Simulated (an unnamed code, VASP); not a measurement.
# One calculation of Li2O, two programs

```
Li O
1.0
     0.00000    2.35569    2.30950
     2.35569    0.00000    2.30950
     2.35569    2.35569    0.00000
Li O
2 1
Direct
  0.25000 0.25000 0.25000
  0.75000 0.75000 0.75000
  0.00000 0.00000 0.00000
```

Change from the starting cell: equal xx and yy strain of +2 %.

Alike in both runs: task single point; functional PBEsol; k mesh 9 × 9 × 9; occupations fermi-dirac, width 0.03 eV; no spin polarisation.

```csv
,VASP,unnamed code
version,VASP 6.6.1,unnamed code
potentials or method,"VASP PAW PBE potentials, release 64 (Li_sv, O), cutoff 750 eV","all-electron LAPW, scalar-relativistic"
```

```tsv
	VASP	unnamed code	unnamed code less VASP
gap on the k mesh at the Fermi level (eV)	4.78	4.79	+0.006
pressure (GPa)	-4.8	-4.9	-0.10
traceless stress, the component that is largest in VASP (GPa)	2.32	2.33	+0.008
```

VASP's potentials were made for PBE, not for PBEsol. The unnamed code ran all-electron here, and VASP with PAW potentials.

Time and hardware:

- unnamed code: 11 s of wall time on 1 thread of an Arm Neoverse V1, started by `dft run input.yaml --threads 1 --pin off --max-ram 4096MiB --backend cpu --events-out ev --progress --plain --runs-dir out`.

Each time is that of a single run on a shared host, so it is rough. A run may also have computed things that aren't shown. The unnamed code was a development build. These times show the scale of the cost.
